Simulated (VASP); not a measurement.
# LiNbO3 (R3c) in VASP: notebook, part 2 of 2

VASP 6.6.1.

## 4. Single point, LDA

This run uses another cell than the first one, of 10.73 Å³/atom.

INCAR reads:

```
SYSTEM = LiNbO3
ALGO = Normal ; EDIFF = 1E-6
ENCUT = 520 ; ISIF = 2
ISMEAR = 0 ; LASPH = .True.
LCHARG = .False. ; LREAL = .False.
LWAVE = .False. ; NBANDS = 45
NELM = 60 ; PREC = Accurate
SIGMA = 0.1
```

KPOINTS reads:

```
k-points
0
Gamma
  6 6 6
  0 0 0
```

POSCAR reads:

```
LiNbO3
1.0
    2.5770834800      1.4878798400      4.6625706200
   -2.5770834800      1.4878798400      4.6625706200
    0.0000000000     -2.9757596800      4.6625706200
Li Nb O
2 2 6
Direct
    0.7054734700      0.7054734700      0.7054734700
    0.2054734700      0.2054734700      0.2054734700
    0.9875072800      0.9875072800      0.9875072800
    0.4875072800      0.4875072800      0.4875072800
    0.8824795800      0.2700917500      0.6208967100
    0.6208967100      0.8824795800      0.2700917500
    0.2700917500      0.6208967100      0.8824795800
    0.7700917500      0.3824795800      0.1208967100
    0.3824795800      0.1208967100      0.7700917500
    0.1208967100      0.7700917500      0.3824795800
```

Run with:

```bash
$ cat potpaw_LDA.64/Li_sv/POTCAR potpaw_LDA.64/Nb_sv/POTCAR potpaw_LDA.64/O/POTCAR > POTCAR
$ mpirun -np 1 vasp_std > vasp.out
```

Wall time 4.1 min (1 thread of Intel Xeon Platinum 8259CL at 2.50GHz (Skylake/Cascade Lake), shared host); peak memory 0.29 GiB.

The run converged. Its results:

```
Free energy            : -87.4075 eV
Largest force          : 0.566 eV/Å
Band gap on the k mesh : 3.40 eV (least direct gap 3.45 eV)
```

Forces in eV/Å, atoms in the order of the input:
```
Li   0.000  0.000 -0.016
Li   0.000  0.000 -0.016
Nb   0.000  0.000 -0.075
Nb   0.000  0.000 -0.075
O    0.080 -0.559  0.030
O    0.444  0.349  0.030
O   -0.525  0.210  0.030
O   -0.080 -0.559  0.030
O   -0.444  0.349  0.030
O    0.525  0.210  0.030
```

Levels at points of the mesh, in eV from the valence-band top:
```tsv
k point	band 30	band 31	band 32	band 33	band 34	band 35	band 36	band 37	band 38	band 39
(0.00, 0.00, 0.00)	-0.68	-0.61	-0.57	-0.01	-0.01	3.44	3.44	3.88	4.88	4.88
(0.50, 0.00, 0.00)	-0.45	-0.29	-0.29	-0.19	-0.19	3.66	3.66	4.51	4.51	4.72
(0.50, 0.50, 0.00)	-0.99	-0.71	-0.64	-0.47	-0.23	3.52	3.89	4.38	4.38	5.01
(0.50, 0.50, 0.50)	-0.68	-0.29	-0.29	-0.29	-0.29	4.43	4.43	4.63	4.63	4.63
```

Caveat: the cutoff is under 1.25 times the usual one of these potentials, so pressure, stress and relaxed cells hold a basis-set (Pulay) error. A k mesh can miss the band edges.

## 5. Relaxation of cell and atoms, LDA

INCAR reads:

```
PREC     = Accurate       # precision mode
ENCUT    = 600            # plane-wave cutoff, eV
EDIFF    = 1E-6           # SCF threshold, eV
ISMEAR   = 0              # smearing method
SIGMA    = 0.02           # smearing width, eV
LREAL    = F              # projectors in reciprocal space
LASPH    = T              # aspherical terms in the spheres
NELM     = 80             # most SCF steps
ALGO     = Normal         # electronic algorithm
ISIF     = 3              # what is computed and relaxed
LWAVE    = F              # write WAVECAR
LCHARG   = F              # write CHGCAR
IBRION   = 2              # ionic algorithm
NSW      = 100            # ionic steps
EDIFFG   = -0.002         # ionic threshold
```

KPOINTS reads:

```
regular mesh
0
Gamma
  6 6 6
```

POSCAR reads:

```
LiNbO3
1.0
    2.5321959185      1.4619639952      4.5617477779
   -2.5321959185      1.4619639952      4.5617477779
    0.0000000000     -2.9239279904      4.5617477779
Li Nb O
2 2 6
Direct
    0.7048942602      0.7048942602      0.7048942602
    0.2048942602      0.2048942602      0.2048942602
    0.9889067035      0.9889067035      0.9889067035
    0.4889067035      0.4889067035      0.4889067035
    0.8822974254      0.2699630486      0.6203873524
    0.6203873524      0.8822974254      0.2699630486
    0.2699630486      0.6203873524      0.8822974254
    0.7699630486      0.3822974254      0.1203873524
    0.3822974254      0.1203873524      0.7699630486
    0.1203873524      0.7699630486      0.3822974254
```

Run with:

```bash
$ cat potpaw_LDA.64/Li_sv/POTCAR potpaw_LDA.64/Nb_sv/POTCAR potpaw_LDA.64/O/POTCAR > POTCAR
$ mpirun -np 1 vasp_std > vasp.out
```

Run time: 28 min. Hardware: 1 thread of Intel Xeon Platinum 8259CL at 2.50GHz (Skylake/Cascade Lake), shared host; peak memory 0.36 GiB.

The run converged. Its results:

```
Free energy                           : -87.6219 eV
Relaxed volume                        : 10.13 Å³/atom
Relaxed cell                          : a = 5.417 Å, b = 5.417 Å, c = 5.417 Å, α = 55.74°, β = 55.74°, γ = 55.74°
Space group after relaxing (to 0.1 Å) : R3c (No. 161)
Energy gained by relaxing             : 0.2 meV/atom
Ionic steps                           : 19
Pressure after relaxing               : 0.0 GPa
Band gap on the k mesh                : 3.47 eV (least direct gap 3.49 eV)
```

Step by step:
```csv
step,energy change (eV),largest force (eV/Å),pressure (GPa),volume (Å³)
1,0.0000,0.1170,-0.04,101.32
2,-0.0013,0.0320,-0.30,101.29
3,-0.0013,0.0317,-0.30,101.29
4,-0.0013,0.0152,0.42,101.00
5,-0.0015,0.0149,0.08,101.14
6,-0.0016,0.0140,0.06,101.17
7,-0.0017,0.0132,0.01,101.24
8,-0.0017,0.0105,-0.04,101.26
9,-0.0018,0.0096,-0.11,101.30
10,-0.0018,0.0071,-0.10,101.29
11,-0.0018,0.0032,-0.02,101.27
12,-0.0018,0.0035,0.01,101.26
13,-0.0018,0.0028,0.01,101.26
14,-0.0018,0.0023,0.01,101.26
15,-0.0018,0.0024,0.01,101.26
16,-0.0018,0.0021,0.01,101.27
17,-0.0018,0.0022,0.00,101.27
18,-0.0018,0.0035,-0.01,101.28
19,-0.0018,0.0018,-0.02,101.27
```

Final structure:
```
CELL_PARAMETERS angstrom
2.53214 1.46193 4.55955
-2.53214 1.46193 4.55955
0.00000 -2.92387 4.55955
ATOMIC_POSITIONS crystal
Li 0.70557 0.70557 0.70557
Li 0.20557 0.20557 0.20557
Nb 0.98944 0.98944 0.98944
Nb 0.48944 0.48944 0.48944
O 0.88136 0.26964 0.62045
O 0.62045 0.88136 0.26964
O 0.26964 0.62045 0.88136
O 0.76964 0.38136 0.12045
O 0.38136 0.12045 0.76964
O 0.12045 0.76964 0.38136
```

Levels at points of the mesh, in eV from the valence-band top:
```
           k point  band 31  band 32  band 33  band 34  band 35  band 36  band 37  band 38
(0.00, 0.00, 0.00)    -0.62    -0.51    -0.02    -0.02     3.47     3.47     3.89     5.16
(0.50, 0.00, 0.00)    -0.30    -0.30    -0.19    -0.19     3.91     3.91     4.75     4.75
(0.50, 0.50, 0.00)    -0.68    -0.67    -0.43    -0.24     3.54     4.06     4.57     4.66
(0.50, 0.50, 0.50)    -0.30    -0.30    -0.30    -0.30     4.68     4.68     4.90     4.90
```

Caveat: the cutoff is under 1.25 times the usual one of these potentials, so pressure, stress and relaxed cells hold a basis-set (Pulay) error.

## 6. Summary

```tsv
task	cell	cutoff (eV)	smearing	gap on the mesh (eV)	largest force (eV/Å)
single point	a = 5.418 Å, angles 55.7°, 10 atoms, atomic positions A	520	gaussian 0.1 eV	3.53	0.12
single point	a = 5.420 Å, angles 55.7°, 10 atoms, atomic positions B	520	gaussian 0.02 eV	3.50	0.08
single point	a = 5.531 Å, angles 55.5°, 10 atoms, atomic positions C	520	gaussian 0.1 eV	3.40	0.57
relaxation of cell and atoms	relaxed from a = 5.418 Å, angles 55.7°, 10 atoms, atomic positions A	600	gaussian 0.02 eV	3.47	-
```

Alike in all rows: level LDA; potentials or basis VASP PAW LDA potentials, release 64 (Li_sv, Nb_sv, O); no spin polarisation; k mesh 6 × 6 × 6.

Caveats: the cutoff is under 1.25 times the usual one of these potentials, so pressure, stress and relaxed cells hold a basis-set (Pulay) error.

Total energies depend on the potentials used, so only differences within one code and one set of settings carry meaning.
